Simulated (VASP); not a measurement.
# Te2P (P6/mmm) in VASP: relaxation of cell and atoms with PBE

Aim: the relaxation of cell and atoms of Te2P with PBE.

All numbers are computed with VASP 6.6.1; they aren't measurements. Logs are shortened: lines on timing, memory, paths and dates and some standing lists are left out, and cuts for length are marked.

### 1 The cell of the first run

The structure is hexagonal, space group P6/mmm (No. 191). Conventional cell: a = 5.228 Å, b = 5.228 Å, c = 3.162 Å, α = 90.00°, β = 90.00°, γ = 120.00°. Within 4.0 Å of Te (site symmetry -6m2) lie 5 Te at 3.02 to 3.16 Å and 6 P at 3.41 Å. P (site symmetry 6/mmm) has 2 P at 3.16 Å and 12 Te at 3.41 Å within 4.2 Å.

### 2 Relaxation of cell and atoms, PBE

The input, INCAR:

```
SYSTEM = Te2P
PREC = Accurate
ENCUT = 500
EDIFF = 1E-7
ISMEAR = 0
SIGMA = 0.1
LREAL = .FALSE.
LASPH = .TRUE.
NELM = 120
ALGO = Normal
ISIF = 3
LWAVE = .FALSE.
LCHARG = .FALSE.
GGA = PE
IBRION = 2
NSW = 90
EDIFFG = -0.04
GGA_COMPAT = .FALSE.
NELMIN = 4
```

The input, KPOINTS:

```
regular mesh
0
G
  6 6 6
  0 0 0
```

The input, POSCAR:

```
Te2P
1.0
    5.2282493014      0.0000000000      0.0000000000
   -2.6141246507      4.5277967123      0.0000000000
    0.0000000000      0.0000000000      3.1620388002
Te P
2 1
Direct
    0.3333333333      0.6666666667      0.5000000000
    0.6666666667      0.3333333333      0.5000000000
    0.0000000000      0.0000000000      0.0000000000
```

Potentials or basis: VASP PAW PBE potentials, release 64 (Te, P).

On the command line:

```sh
$ cat potpaw_PBE.64/Te/POTCAR potpaw_PBE.64/P/POTCAR > POTCAR
$ mpirun -np 1 vasp_std > vasp.out
```

OUTCAR:

```text
SYSTEM = Te2P
   PREC = Accurate
   ENCUT = 500
   EDIFF = 1E-7
   ISMEAR = 0
   LREAL = .FALSE.
   LASPH = .TRUE.
   NELM = 120
   ISIF = 3
   GGA = PE
   IBRION = 2
   NSW = 90
   EDIFFG = -0.04
   NELMIN = 4

 ion  position               nearest neighbor table
   1  0.333  0.667  0.500-   2 3.02   2 3.02   2 3.02
   2  0.667  0.333  0.500-   1 3.02   1 3.02   1 3.02
   3  0.000  0.000  0.000-

  LATTYP: Found a hexagonal cell.
 ALAT       =     5.2282493014
 C/A-ratio  =     0.6047987802

  Lattice vectors:

 A1 = (   5.2282493014,   0.0000000000,   0.0000000000)
 A2 = (  -2.6141246507,   4.5277967123,   0.0000000000)
 A3 = (   0.0000000000,   0.0000000000,   3.1620388002)

Analysis of symmetry for initial positions (statically):
=====================================================================
 Subroutine PRICEL returns:
 Original cell was already a primitive cell.

 Routine SETGRP: Setting up the symmetry group for a
 hexagonal supercell.

 Subroutine GETGRP returns: Found 24 space group operations
 (whereof 24 operations were pure point group operations)
 out of a pool of 24 trial point group operations.

The static configuration has the point symmetry D_6h.

Analysis of symmetry for dynamics (positions and initial velocities):
=====================================================================
 Subroutine PRICEL returns:
 Original cell was already a primitive cell.

 Routine SETGRP: Setting up the symmetry group for a
 hexagonal supercell.

 Subroutine GETGRP returns: Found 24 space group operations
 (whereof 24 operations were pure point group operations)
 out of a pool of 24 trial point group operations.

The dynamic configuration has the point symmetry D_6h.

 Subroutine INISYM returns: Found 24 space group operations
 (whereof 24 operations are pure point group operations),
 and found     1 'primitive' translations

----------------------------------------------------------------------------------------

                                     Primitive cell

  volume of cell :      74.8532

  direct lattice vectors                    reciprocal lattice vectors
     5.228249301  0.000000000  0.000000000     0.191268614  0.110428986  0.000000000
    -2.614124651  4.527796712  0.000000000     0.000000000  0.220857972  0.000000000
     0.000000000  0.000000000  3.162038800     0.000000000  0.000000000  0.316251654

  length of vectors
     5.228249301  5.228249301  3.162038800     0.220857972  0.220857972  0.316251654

  position of ions in fractional coordinates (direct lattice)
     0.333333333  0.666666667  0.500000000
     0.666666667  0.333333333  0.500000000
     0.000000000  0.000000000  0.000000000

  ion indices of the primitive-cell ions
   primitive index   ion index
                 1           1
                 2           2
                 3           3

----------------------------------------------------------------------------------------

 KPOINTS: regular mesh

Automatic generation of k-mesh.
 Grid dimensions read from file:
 generate k-points for:    6    6    6

 Generating k-lattice:

  Cartesian coordinates                     Fractional coordinates (reciprocal lattice)
     0.031878102  0.018404831  0.000000000     0.166666667 -0.000000000  0.000000000
     0.000000000  0.036809662  0.000000000     0.000000000  0.166666667  0.000000000
     0.000000000  0.000000000  0.052708609     0.000000000  0.000000000  0.166666667

  Length of vectors
     0.036809662  0.036809662  0.052708609

  Shift w.r.t. Gamma in fractional coordinates (k-lattice)
     0.000000000  0.000000000  0.000000000

 Subroutine IBZKPT returns following result:
 ===========================================

 Found     28 irreducible k-points:

 Following reciprocal coordinates:
            Coordinates               Weight
  0.000000  0.000000  0.000000      1.000000
  0.166667 -0.000000  0.000000      6.000000
  0.333333 -0.000000  0.000000      6.000000
  0.500000 -0.000000  0.000000      3.000000
  0.166667  0.166667  0.000000      6.000000
  0.333333  0.166667  0.000000     12.000000
[... 16 lines left out ...]
  0.166667 -0.000000  0.500000      6.000000
  0.333333 -0.000000  0.500000      6.000000
 [... further k-points ...]
   k-points           NKPTS =     28   k-points in BZ     NKDIM =     28   number of bands    NBANDS=     12
   number of dos      NEDOS =    301   number of ions     NIONS =      3
   total plane-waves  NPLWV =  38400
   dimension x,y,z NGX =    40 NGY =   40 NGZ =   24
   dimension x,y,z NGXF=    80 NGYF=   80 NGZF=   48
   ions per type =               2   1
   NGX,Y,Z   is equivalent  to a cutoff of  12.72, 12.72, 12.62 a.u.
   NGXF,Y,Z  is equivalent  to a cutoff of  25.44, 25.44, 25.24 a.u.
 SYSTEM =  Te2P
   PREC   = accura    normal or accurate (medium, high low for compatibility)
   ISTART =      0    job   : 0-new  1-cont  2-samecut
   ICHARG =      2    charge: 1-file 2-atom 10-const
   ISPIN  =      1    spin polarized calculation?
   LNONCOLLINEAR =      F non collinear calculations
   LSORBIT =      F    spin-orbit coupling
   LASPH  =      T    aspherical Exc in radial PAW
   ENCUT  =  500.0 eV  36.75 Ry    6.06 a.u.   9.53  9.53  5.77*2*pi/ulx,y,z
   NELM   =    120;   NELMIN=  4; NELMDL= -5     # of ELM steps
   EDIFF  = 0.1E-06   stopping-criterion for ELM
   LREAL  =      F    real-space projection
   EDIFFG = -.4E-01   stopping-criterion for IOM
   NSW    =     90    number of steps for IOM
   IBRION =      2    ionic relax: 0-MD 1-quasi-New 2-CG
   NFREE  =      1    steps in history (QN), initial steepest desc. (CG)
   ISIF   =      3    stress and relaxation
   ISYM   =      2    0-nonsym 1-usesym 2-fastsym
   POTIM  = 0.5000    time-step for ionic-motion
   TEBEG  =    0.0;   TEEND  =   0.0 temperature during run
   PSTRESS=    0.0 pullay stress
   NELECT =      17.0000    total number of electrons
   NUPDOWN=      -1.0000    fix difference up-down
   EMIN   =  10.00;   EMAX   =-10.00  energy-range for DOS
   EFERMI =   0.00;   METHOD = LEGACY
   ISMEAR =     0;   SIGMA  =   0.10  broadening in eV -4-tet -1-fermi 0-gaus
   EFERMI_NEDOS =   21; number of points for ismear=-14 and -15
   IALGO  =     38    algorithm
   IMIX   =      4    mixing-type and parameters
     AMIX     =   0.40;   BMIX     =  1.00
     AMIX_MAG =   1.60;   BMIX_MAG =  1.00
  volume/ion in A,a.u.               =      24.95       168.38
  Fermi-wavevector in a.u.,A,eV,Ry     =   0.998821  1.887498 13.573763  0.997643
  Thomas-Fermi vector in A             =   2.131070
   LORBIT       =      0    0 simple, 1 ext, 2 COOP (PROOUT), +10 PAW based schemes
   GGA     = PE    functional components
   LHFCALC =     F    Hartree Fock is set to
   AEXX    =    0.0000 exact exchange contribution
   IVDW    =     0    specifies the selected vdW correction
   LEPSILON=     F    determine dielectric tensor
   LRPA    =     F    only Hartree local field effects (RPA)
 conjugate gradient relaxation of ions
 non-spin polarized calculation
 Gauss-broadening in eV      SIGMA  =   0.10
  energy-cutoff  :      500.00
  volume of cell :       74.85
 maximum number of plane-waves:      1920
 NGX is ok and might be reduce to    40

--------------------------------------- Ionic step        1  -------------------------------------------

 number of electron      16.9999999 magnetization

 Free energy of the ion-electron system (eV)
  ---------------------------------------------------
  ext. energy  EPLUGINS =         0.00000000
  ---------------------------------------------------
  free energy    TOTEN  =        -9.43244324 eV

  energy without entropy =       -9.41728890  energy(sigma->0) =       -9.42486607

------------------------ aborting loop because EDIFF is reached ----------------------------------------

  FORCE on cell =-STRESS in cart. coord.  units (eV):
  Direction    XX          YY          ZZ          XY          YZ          ZX
  --------------------------------------------------------------------------------------
  -------------------------------------------------------------------------------------
  Total        0.1342174      0.1342174     -1.1233520      0.0000000      0.0000000     -0.0000000
  in kB        2.8728243      2.8728243    -24.0445172      0.0000000      0.0000000     -0.0000000
  external PRESSURE =      -6.0996229 kB  Pullay stress =       0.0000000 kB

 VOLUME and BASIS-vectors are now :
 -----------------------------------------------------------------------------
  energy-cutoff  :      500.00
  volume of cell :       74.85
      direct lattice vectors                 reciprocal lattice vectors
     5.228249301  0.000000000  0.000000000     0.191268614  0.110428986  0.000000000
    -2.614124651  4.527796712  0.000000000     0.000000000  0.220857972  0.000000000
     0.000000000  0.000000000  3.162038800     0.000000000  0.000000000  0.316251654

 POSITION                                       TOTAL-FORCE (eV/Angst)
 -----------------------------------------------------------------------------------
     -0.00000      3.01853      1.58102         0.000000      0.000000      0.000000
      2.61412      1.50927      1.58102        -0.000000     -0.000000     -0.000000
      0.00000      0.00000      0.00000        -0.000000      0.000000     -0.000000
 -----------------------------------------------------------------------------------
    total drift:                                0.000000     -0.000000      0.000000

  FREE ENERGIE OF THE ION-ELECTRON SYSTEM (eV)
  ---------------------------------------------------
  free  energy   TOTEN  =        -9.4324432350 eV

  energy  without entropy=       -9.4172888971  energy(sigma->0) =       -9.42486607

--------------------------------------- Ionic step        2  -------------------------------------------

 number of electron      17.0000000 magnetization

 Free energy of the ion-electron system (eV)
  ---------------------------------------------------
  ext. energy  EPLUGINS =         0.00000000
  ---------------------------------------------------
  free energy    TOTEN  =        -9.44334552 eV

  energy without entropy =       -9.42813812  energy(sigma->0) =       -9.43574182

 E-fermi :   7.9894     XC(G=0): -10.2511

 val. band max:        7.9351894002   @ k =   0.5000  -0.0000   0.1667
 cond. band min:       8.0040170567   @ k =   0.3333   0.1667   0.0000
 fundamental gap:      0.0688276565
 Fermi energy:         7.9894107389

 k-point     1 :       0.0000    0.0000    0.0000
  band No.  band energies     occupation
      1      -6.5650      2.00000
      2      -2.5896      2.00000
      3      -1.2858      2.00000
      4       2.7554      2.00000
      5       2.7554      2.00000
      6       4.0568      2.00000
      7       4.0568      2.00000
      8       8.6414      0.00000
      9      11.3325      0.00000
     10      11.3325      0.00000
     11      11.5674      0.00000
     12      12.1759      0.00000

 k-point     2 :       0.1667   -0.0000    0.0000
  band No.  band energies     occupation
      1      -6.3945      2.00000
      2      -2.9840      2.00000
      3      -1.5339      2.00000
      4       2.2571      2.00000
      5       2.8858      2.00000
      6       4.8989      2.00000
      7       5.2535      2.00000
      8       8.8120      0.00000
      9      10.2027      0.00000
     10      10.9680      0.00000
     11      11.4014      0.00000
     12      11.9380      0.00000
[... 316 lines left out ...]
 k-point    24 :       0.3333   -0.0000    0.5000
  band No.  band energies     occupation
      1      -3.6949      2.00000
      2      -1.6679      2.00000
      3      -0.9363      2.00000
      4       2.0796      2.00000
      5       3.5764      2.00000
      6       3.7892      2.00000
      7       3.9550      2.00000
      8       6.7253      2.00000
      9       6.7390      2.00000
     10       8.2673      0.00008
     11       9.5208      0.00000
     12       9.7598      0.00000

 [... further k-points ...]

------------------------ aborting loop because EDIFF is reached ----------------------------------------

  FORCE on cell =-STRESS in cart. coord.  units (eV):
  Direction    XX          YY          ZZ          XY          YZ          ZX
  --------------------------------------------------------------------------------------
  -------------------------------------------------------------------------------------
  Total        0.1186603      0.1186603     -0.0190823      0.0000000     -0.0000000      0.0000000
  in kB        2.5754308      2.5754308     -0.4141670      0.0000000     -0.0000000      0.0000000
  external PRESSURE =       1.5788982 kB  Pullay stress =       0.0000000 kB

 VOLUME and BASIS-vectors are now :
 -----------------------------------------------------------------------------
  energy-cutoff  :      500.00
  volume of cell :       73.82
      direct lattice vectors                 reciprocal lattice vectors
     5.239533614  0.000000000 -0.000000000     0.190856682  0.110191157 -0.000000000
    -2.619766807  4.537569214 -0.000000000    -0.000000000  0.220382313 -0.000000000
     0.000000000  0.000000000  3.104918167     0.000000000  0.000000000  0.322069680

 POSITION                                       TOTAL-FORCE (eV/Angst)
 -----------------------------------------------------------------------------------
     -0.00000      3.02505      1.55246        -0.000000      0.000000     -0.000000
      2.61977      1.51252      1.55246        -0.000000     -0.000000      0.000000
      5.23953      0.00000      3.10492         0.000000     -0.000000     -0.000000
 -----------------------------------------------------------------------------------
    total drift:                                0.000000     -0.000000     -0.000000

  FREE ENERGIE OF THE ION-ELECTRON SYSTEM (eV)
  ---------------------------------------------------
  free  energy   TOTEN  =        -9.4433455198 eV

  energy  without entropy=       -9.4281381189  energy(sigma->0) =       -9.43574182

 reached required accuracy - stopping structural energy minimisation
```

Wall time 37 s (1 thread of Intel Xeon 8481C, shared host); peak memory 0.2 GiB.

Results:

```yaml
Free_energy: -9.4433 eV
Relaxed_volume: 24.61 Å³/atom
Relaxed_cell: a = 5.240 Å, b = 5.240 Å, c = 3.105 Å, α = 90.00°, β = 90.00°, γ = 120.00°
Space_group_after_relaxing_to_0.1_Å: P6/mmm (No. 191)
Energy_gained_by_relaxing: 3.6 meV/atom
Ionic_steps: 2
Pressure_after_relaxing: 0.2 GPa
```

Step by step:
```
step  energy change (eV)  largest force (eV/Å)  pressure (GPa)  volume (Å³)
   1              0.0000                0.0000           -0.61        74.85
   2             -0.0109                0.0000            0.16        73.82
```

Final structure:
```
Te P
1.0
     5.23953    0.00000    0.00000
    -2.61977    4.53757    0.00000
     0.00000    0.00000    3.10492
Te P
2 1
Direct
  0.33333 0.66667 0.50000
  0.66667 0.33333 0.50000
  0.00000 0.00000 0.00000
```

Caveat: the highest band is partly filled, so the run has too few bands; spin-orbit coupling is left out, which moves the levels of the heavy elements.
